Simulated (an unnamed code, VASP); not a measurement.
## Two plane-wave programs on KNaHCl

```
CELL_PARAMETERS angstrom
4.19890 0.00000 0.00000
-2.09945 3.63635 0.00000
0.00000 0.00000 7.27488
ATOMIC_POSITIONS crystal
K 0.66667 0.33333 0.34202
Na 0.00000 0.00000 0.93106
H 0.33333 0.66667 0.06708
Cl 0.00000 0.00000 0.57533
```

Change from the starting cell: species swapped into the CaGaSiH type (P3m1, No. 156).

Alike in both runs: functional PBE; k mesh 4 × 4 × 3; occupations gaussian, width 0.15 eV; no spin polarisation.

The unnamed code relaxed the structure, and its values are those at the end. VASP's run is a single point on that final structure, the one shown.

```csv
,VASP,unnamed code
version,VASP 6.6.1,unnamed code
potentials or method,"VASP PAW PBE potentials, release 64 (K_sv, Na_pv, H, Cl), cutoff 500 eV","scalar-relativistic, plane waves, PAW"
valence electrons in the cell,24,26
```

The unnamed code gave:

| Property | Result |
| --- | --- |
| gap on the k mesh at the Fermi level (eV) | 4.02 |
| least direct gap on the mesh (eV) | 4.02 |
| pressure (GPa) | 0.0 |
| rms of the force components (eV/Å) | 0.007 |

Question: Estimate VASP's values.

Answer: gap on the k mesh at the Fermi level (eV): 4.02; least direct gap on the mesh (eV): 4.02; pressure (GPa): -0.1; rms of the force components (eV/Å): 0.004.

VASP's potentials hold 24 valence electrons a cell and the unnamed code's 26, so a difference there can come from the potentials and not from the codes.

The k mesh is coarse, so the values compare programs but aren't converged.

How long it took:

|  | unnamed code | VASP |
| --- | --- | --- |
| wall time | 29 s | not given |
| run on | 1 thread | 1 core |
| processor | Arm Neoverse V1 | Intel Xeon 8259CL |
| launch command | `dft run input.yaml --threads 1 --pin off --max-ram 2560MiB --backend cpu --events-out ev --progress --plain --runs-dir out` | `mpirun -np 1 vasp_std > vasp.out` |

Each run was timed once on a host shared with other jobs, which can slow it. The unnamed code's time covers its whole relaxation, of 13 steps. The unnamed code was a development build.
